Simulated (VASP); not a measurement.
# S (Fddd) in VASP: single point with r2SCAN

Aim: the single point of S with r2SCAN.

Program: VASP 6.6.1. These are calculated values, not measurements. Logs are shortened: lines on timing, memory, paths and dates and some standing lists are left out, and cuts for length are marked.

## 1. The cell of the first run

The structure is orthorhombic, space group Fddd (No. 70). Conventional cell: a = 10.786 Å, b = 13.182 Å, c = 24.926 Å, α = 90.00°, β = 90.00°, γ = 90.00°. Within 2.7 Å of S (site symmetry 1) lie 2 S at 2.05 to 2.06 Å. S (site symmetry 1) has 2 S at 2.06 Å within 2.7 Å. Within 2.7 Å of S (site symmetry 1) lie 2 S at 2.06 Å. Within 2.7 Å of S (site symmetry 1) lie 2 S at 2.06 Å.

## 2. Single point, r2SCAN

The input, POSCAR:

```
S
1.0
    0.0000000000      6.5909752135     12.4629758003
    5.3931080158      0.0000000000     12.4629758003
    5.3931080158      6.5909752135      0.0000000000
S
32
Direct
    0.3665752933      0.4799855719      0.4809950349
    0.6724440999      0.4809950349      0.4799855719
    0.4809950349      0.6724440999      0.3665752933
    0.4799855719      0.3665752933      0.6724440999
    0.5775559001      0.7690049651      0.7700144281
    0.7690049651      0.5775559001      0.8834247067
    0.7700144281      0.8834247067      0.5775559001
    0.8834247067      0.7700144281      0.7690049651
    0.2371246973      0.3612314423      0.4580804014
    0.9435634589      0.4580804014      0.3612314423
    0.4580804014      0.9435634589      0.2371246973
    0.3612314423      0.2371246973      0.9435634589
    0.3064365411      0.7919195986      0.8887685577
    0.7919195986      0.3064365411      0.0128753027
    0.8887685577      0.0128753027      0.3064365411
    0.0128753027      0.8887685577      0.7919195986
    0.4300484752      0.3120139683      0.3615776035
    0.8963599530      0.3615776035      0.3120139683
    0.3615776035      0.8963599530      0.4300484752
    0.3120139683      0.4300484752      0.8963599530
    0.3536400470      0.8884223965      0.9379860317
    0.8884223965      0.3536400470      0.8199515248
    0.9379860317      0.8199515248      0.3536400470
    0.8199515248      0.9379860317      0.8884223965
    0.8727459383      0.6343208557      0.1921765967
    0.6343208557      0.8727459383      0.3007566093
    0.1921765967      0.3007566093      0.8727459383
    0.3007566093      0.1921765967      0.6343208557
    0.6156791443      0.3772540617      0.9492433907
    0.0578234033      0.9492433907      0.3772540617
    0.9492433907      0.0578234033      0.6156791443
    0.3772540617      0.6156791443      0.0578234033
```

The input, INCAR.step1:

```
SYSTEM = S
PREC     = Accurate       ! precision mode
ENCUT    = 520            ! plane-wave cutoff, eV
ISMEAR   = -1             ! smearing method
SIGMA    = 0.05           ! smearing width, eV
LREAL    = Auto         
LASPH    = .True.         ! aspherical terms in the spheres
NELM     = 80             ! most SCF steps
NBANDS   = 118            ! bands
GGA      = PE             ! functional
ALGO     = Normal         ! electronic algorithm
EDIFF    = 1E-4           ! SCF threshold, eV
LWAVE    = .True.         ! write WAVECAR
LCHARG   = .False.        ! write CHGCAR
LUSENCCL = .False.
```

The input, INCAR.step2:

```
SYSTEM = S
PREC     = Accurate       ! precision mode
ENCUT    = 520            ! plane-wave cutoff, eV
EDIFF    = 1E-6           ! SCF threshold, eV
ISMEAR   = -1             ! smearing method
SIGMA    = 0.05           ! smearing width, eV
LREAL    = Auto         
LASPH    = .True.         ! aspherical terms in the spheres
NELM     = 80             ! most SCF steps
ALGO     = Normal         ! electronic algorithm
ISIF     = 2              ! what is computed and relaxed
LWAVE    = .False.        ! write WAVECAR
LCHARG   = .True.         ! write CHGCAR
METAGGA  = R2SCAN         ! meta-GGA
LMIXTAU  = .True.       
LELF     = .True.         ! ELF
LVHAR    = .True.       
NBANDS   = 118            ! bands
ISTART   = 1            
LUSENCCL = .False.
```

The input, KPOINTS:

```
Automatic mesh
0
Gamma
  3 3 3
  0 0 0
```

Potentials or basis: VASP PAW PBE potentials, release 64 (S).

Run with:

```sh
$ cat potpaw_PBE.64/S/POTCAR > POTCAR
$ cp INCAR.step1 INCAR
$ mpirun -np 1 vasp_std > vasp.out
$ cp INCAR.step2 INCAR
$ mpirun -np 1 vasp_std > vasp.out
```

OUTCAR:

```text
SYSTEM = S
   PREC = Accurate
   ENCUT = 520
   EDIFF = 1E-6
   ISMEAR = -1
   LREAL = Auto
   LASPH = .True.
   NELM = 80
   ISIF = 2
   METAGGA = R2SCAN
   ISTART = 1

 ion  position               nearest neighbor table
   1  0.367  0.480  0.481-   4 2.05  17 2.06
   2  0.672  0.481  0.480-   3 2.05  18 2.06
   3  0.481  0.672  0.367-   2 2.05  19 2.06
   4  0.480  0.367  0.672-   1 2.05  20 2.06
   5  0.578  0.769  0.770-   6 2.05  21 2.06
   6  0.769  0.578  0.883-   5 2.05  22 2.06
[... 24 lines left out ...]
  31  0.949  0.058  0.616-  16 2.06  30 2.06
  32  0.377  0.616  0.058-  13 2.06  29 2.06

  LATTYP: Found a face centered orthorhombic cell.
 ALAT       =    10.7862160316
 B/A-ratio  =     1.2221107373
 C/A-ratio  =     2.3109078779

  Lattice vectors:

 A1 = (   0.0000000000,   6.5909752135,  12.4629758003)
 A2 = (   5.3931080158,   0.0000000000,  12.4629758003)
 A3 = (   5.3931080158,   6.5909752135,   0.0000000000)

Analysis of symmetry for initial positions (statically):
=====================================================================
 Subroutine PRICEL returns:
 Original cell was already a primitive cell.

 Routine SETGRP: Setting up the symmetry group for a
 face centered orthorhombic supercell.

 Subroutine GETGRP returns: Found  8 space group operations
 (whereof  4 operations were pure point group operations)
 out of a pool of  8 trial point group operations.

The static configuration has the point symmetry D_2 .
 The point group associated with its full space group is D_2h.

Analysis of symmetry for dynamics (positions and initial velocities):
=====================================================================
 Subroutine PRICEL returns:
 Original cell was already a primitive cell.

 Routine SETGRP: Setting up the symmetry group for a
 face centered orthorhombic supercell.

 Subroutine GETGRP returns: Found  8 space group operations
 (whereof  4 operations were pure point group operations)
 out of a pool of  8 trial point group operations.

The dynamic configuration has the point symmetry D_2 .
 The point group associated with its full space group is D_2h.

 Subroutine INISYM returns: Found  8 space group operations
 (whereof  4 operations are pure point group operations),
 and found     1 'primitive' translations

----------------------------------------------------------------------------------------

                                     Primitive cell

  volume of cell :     886.0139

  direct lattice vectors                    reciprocal lattice vectors
     0.000000000  6.590975214 12.462975800    -0.092710919  0.075861308  0.040118829
     5.393108016  0.000000000 12.462975800     0.092710919 -0.075861308  0.040118829
     5.393108016  6.590975214  0.000000000     0.092710919  0.075861308 -0.040118829

  length of vectors
    14.098465167 13.579815163  8.516253186     0.126331995  0.126331995  0.126331995

  position of ions in fractional coordinates (direct lattice)
     0.366575293  0.479985572  0.480995035
     0.672444100  0.480995035  0.479985572
     0.480995035  0.672444100  0.366575293
     0.479985572  0.366575293  0.672444100
     0.577555900  0.769004965  0.770014428
     0.769004965  0.577555900  0.883424707
[... 24 lines left out ...]
     0.949243391  0.057823403  0.615679144
     0.377254062  0.615679144  0.057823403

  ion indices of the primitive-cell ions
   primitive index   ion index
                 1           1
                 2           2
                 3           3
                 4           4
                 5           5
                 6           6
[... 24 lines left out ...]
                31          31
                32          32

----------------------------------------------------------------------------------------

 KPOINTS: Automatic mesh

Automatic generation of k-mesh.
 Grid dimensions read from file:
 generate k-points for:    3    3    3

 Generating k-lattice:

  Cartesian coordinates                     Fractional coordinates (reciprocal lattice)
    -0.030903640  0.025287103  0.013372943     0.333333333  0.000000000  0.000000000
     0.030903640 -0.025287103  0.013372943     0.000000000  0.333333333  0.000000000
     0.030903640  0.025287103 -0.013372943     0.000000000  0.000000000  0.333333333

  Length of vectors
     0.042110665  0.042110665  0.042110665

  Shift w.r.t. Gamma in fractional coordinates (k-lattice)
     0.000000000  0.000000000  0.000000000

 Subroutine IBZKPT returns following result:
 ===========================================

 Found      8 irreducible k-points:

 Following reciprocal coordinates:
            Coordinates               Weight
  0.000000  0.000000  0.000000      1.000000
  0.333333  0.000000  0.000000      8.000000
  0.333333  0.333333  0.000000      2.000000
 -0.333333  0.333333  0.000000      4.000000
  0.333333  0.000000  0.333333      2.000000
 -0.333333  0.000000  0.333333      4.000000
  0.000000  0.333333  0.333333      2.000000
 -0.333333  0.333333  0.333333      4.000000
   k-points           NKPTS =      8   k-points in BZ     NKDIM =      8   number of bands    NBANDS=    118
   number of dos      NEDOS =    301   number of ions     NIONS =     32
   total plane-waves  NPLWV = 746496
   dimension x,y,z NGX =   108 NGY =  108 NGZ =   64
   dimension x,y,z NGXF=   216 NGYF=  216 NGZF=  128
   ions per type =              32
   NGX,Y,Z   is equivalent  to a cutoff of  12.74, 13.22, 12.49 a.u.
   NGXF,Y,Z  is equivalent  to a cutoff of  25.47, 26.44, 24.99 a.u.
 SYSTEM =  S
   PREC   = accura    normal or accurate (medium, high low for compatibility)
   ISTART =      1    job   : 0-new  1-cont  2-samecut
   ICHARG =      0    charge: 1-file 2-atom 10-const
   ISPIN  =      1    spin polarized calculation?
   LNONCOLLINEAR =      F non collinear calculations
   LSORBIT =      F    spin-orbit coupling
   LASPH  =      T    aspherical Exc in radial PAW
   ENCUT  =  520.0 eV  38.22 Ry    6.18 a.u.  26.21 25.25 15.83*2*pi/ulx,y,z
   NELM   =     80;   NELMIN=  2; NELMDL=  0     # of ELM steps
   EDIFF  = 0.1E-05   stopping-criterion for ELM
   LREAL  =      T    real-space projection
   EDIFFG = 0.1E-04   stopping-criterion for IOM
   NSW    =      0    number of steps for IOM
   IBRION =     -1    ionic relax: 0-MD 1-quasi-New 2-CG
   NFREE  =      0    steps in history (QN), initial steepest desc. (CG)
   ISIF   =      2    stress and relaxation
   ISYM   =      2    0-nonsym 1-usesym 2-fastsym
   POTIM  = 0.5000    time-step for ionic-motion
   TEBEG  =    0.0;   TEEND  =   0.0 temperature during run
   PSTRESS=    0.0 pullay stress
   NELECT =     192.0000    total number of electrons
   NUPDOWN=      -1.0000    fix difference up-down
   EMIN   =  10.00;   EMAX   =-10.00  energy-range for DOS
   EFERMI =   0.00;   METHOD = LEGACY
   ISMEAR =    -1;   SIGMA  =   0.05  broadening in eV -4-tet -1-fermi 0-gaus
   EFERMI_NEDOS =   21; number of points for ismear=-14 and -15
   IALGO  =     38    algorithm
   IMIX   =      4    mixing-type and parameters
     AMIX     =   0.40;   BMIX     =  1.00
     AMIX_MAG =   1.60;   BMIX_MAG =  1.00
  volume/ion in A,a.u.               =      27.69       186.85
  Fermi-wavevector in a.u.,A,eV,Ry     =   0.983320  1.858206 13.155732  0.966919
  Thomas-Fermi vector in A             =   2.114469
   LORBIT       =      0    0 simple, 1 ext, 2 COOP (PROOUT), +10 PAW based schemes
   METAGGA = R2SCAN    functional components
   LHFCALC =     F    Hartree Fock is set to
   AEXX    =    0.0000 exact exchange contribution
   IVDW    =     0    specifies the selected vdW correction
   LEPSILON=     F    determine dielectric tensor
   LRPA    =     F    only Hartree local field effects (RPA)
 non-spin polarized calculation
  energy-cutoff  :      520.00
  volume of cell :      886.01
 maximum number of plane-waves:     23910
 NGX is ok and might be reduce to   108

 number of electron     191.9999995 magnetization

 Free energy of the ion-electron system (eV)
  ---------------------------------------------------
  ext. energy  EPLUGINS =         0.00000000
  ---------------------------------------------------
  free energy    TOTEN  =      -257.06339326 eV

  energy without entropy =     -257.06339326  energy(sigma->0) =     -257.06339326

 E-fermi :   2.2247     XC(G=0):  -8.2999

 val. band max:        1.1101222493   @ k =   0.0000   0.0000   0.0000
 cond. band min:       3.6479244821   @ k =   0.0000   0.3333   0.3333
 fundamental gap:      2.5378022328
 Fermi energy:         2.2247470596

 k-point     1 :       0.0000    0.0000    0.0000
  band No.  band energies     occupation
      1     -15.9409      2.00000
      2     -15.8120      2.00000
      3     -15.8029      2.00000
      4     -15.7925      2.00000
      5     -15.0704      2.00000
      6     -15.0152      2.00000
[... 100 lines left out ...]
    107       4.6645      0.00000
    108       4.6865      0.00000

 k-point     2 :       0.3333    0.0000    0.0000
  band No.  band energies     occupation
      1     -15.9021      2.00000
      2     -15.8287      2.00000
      3     -15.8186      2.00000
      4     -15.7895      2.00000
      5     -15.0583      2.00000
      6     -15.0280      2.00000
[... 658 lines left out ...]
 k-point     8 :      -0.3333    0.3333    0.3333
  band No.  band energies     occupation
      1     -15.8727      2.00000
      2     -15.8387      2.00000
      3     -15.8088      2.00000
      4     -15.8059      2.00000
      5     -15.0393      2.00000
      6     -15.0382      2.00000
[... 100 lines left out ...]
    107       4.5799      0.00000
    108       4.7192      0.00000
 [bands above 108 left out]

------------------------ aborting loop because EDIFF is reached ----------------------------------------

  FORCE on cell =-STRESS in cart. coord.  units (eV):
  Direction    XX          YY          ZZ          XY          YZ          ZX
  --------------------------------------------------------------------------------------
  -------------------------------------------------------------------------------------
  Total       -2.2081467     -2.4391418     -3.1274236      0.0000000      0.0000000      0.0000000
  in kB       -3.9929875     -4.4106956     -5.6553142      0.0000000      0.0000000      0.0000000
  external PRESSURE =      -4.6863324 kB  Pullay stress =       0.0000000 kB

 VOLUME and BASIS-vectors are now :
 -----------------------------------------------------------------------------
  energy-cutoff  :      520.00
  volume of cell :      886.01
      direct lattice vectors                 reciprocal lattice vectors
     0.000000000  6.590975214 12.462975800    -0.092710919  0.075861308  0.040118829
     5.393108016  0.000000000 12.462975800     0.092710919 -0.075861308  0.040118829
     5.393108016  6.590975214  0.000000000     0.092710919  0.075861308 -0.040118829

 POSITION                                       TOTAL-FORCE (eV/Angst)
 -----------------------------------------------------------------------------------
      5.18267      5.58632     10.55067        -0.047186      0.083593     -0.072785
      5.18267      7.59564     14.37528        -0.047186     -0.083593      0.072785
      5.60354      5.58632     14.37528         0.047186      0.083593      0.072785
      5.60354      7.59564     10.55067         0.047186     -0.083593     -0.072785
      8.30010      8.88180     16.78216         0.047186      0.083593     -0.072785
      7.87923     10.89112     16.78216        -0.047186     -0.083593     -0.072785
[... 24 lines left out ...]
      3.63227     10.31437     12.55105        -0.092145      0.033717     -0.072389
      3.63227      2.86758     12.37490        -0.092145     -0.033717      0.072389
 -----------------------------------------------------------------------------------
    total drift:                               -0.000000     -0.000000     -0.000000

  FREE ENERGIE OF THE ION-ELECTRON SYSTEM (eV)
  ---------------------------------------------------
  free  energy   TOTEN  =      -257.0633932603 eV

  energy  without entropy=     -257.0633932602  energy(sigma->0) =     -257.06339326
```

Wall time 7.9 min (1 × NVIDIA H100 80GB with 1 thread of AMD EPYC 7R13 (Zen 3), shared host); peak memory 2.3 GiB.

Results:

- Free energy: -257.0634 eV
- Pressure: -0.5 GPa
- Largest force: 0.122 eV/Å
- Band gap on the k mesh: 2.54 eV (least direct gap 2.63 eV)

Forces on the atoms (eV/Å):
```
S   -0.047  0.084 -0.073
S   -0.047 -0.084  0.073
S    0.047  0.084  0.073
S    0.047 -0.084 -0.073
S    0.047  0.084 -0.073
S   -0.047 -0.084 -0.073
S   -0.047  0.084  0.073
S    0.047 -0.084  0.073
S   -0.036  0.115  0.019
S   -0.036 -0.115 -0.019
S    0.036  0.115 -0.019
S    0.036 -0.115  0.019
S    0.036  0.115  0.019
S   -0.036 -0.115  0.019
S   -0.036  0.115 -0.019
S    0.036 -0.115 -0.019
S    0.117 -0.014 -0.025
S    0.117  0.014  0.025
S   -0.117 -0.014  0.025
S   -0.117  0.014 -0.025
S   -0.117 -0.014 -0.025
S    0.117  0.014 -0.025
S    0.117 -0.014  0.025
S   -0.117  0.014  0.025
S    0.092  0.034 -0.072
S   -0.092 -0.034 -0.072
S   -0.092  0.034  0.072
S    0.092 -0.034  0.072
S    0.092  0.034  0.072
S    0.092 -0.034 -0.072
S   -0.092  0.034 -0.072
S   -0.092 -0.034  0.072
```

Caveat: the PAW data sets were made with another functional, which shifts forces and pressure a little.
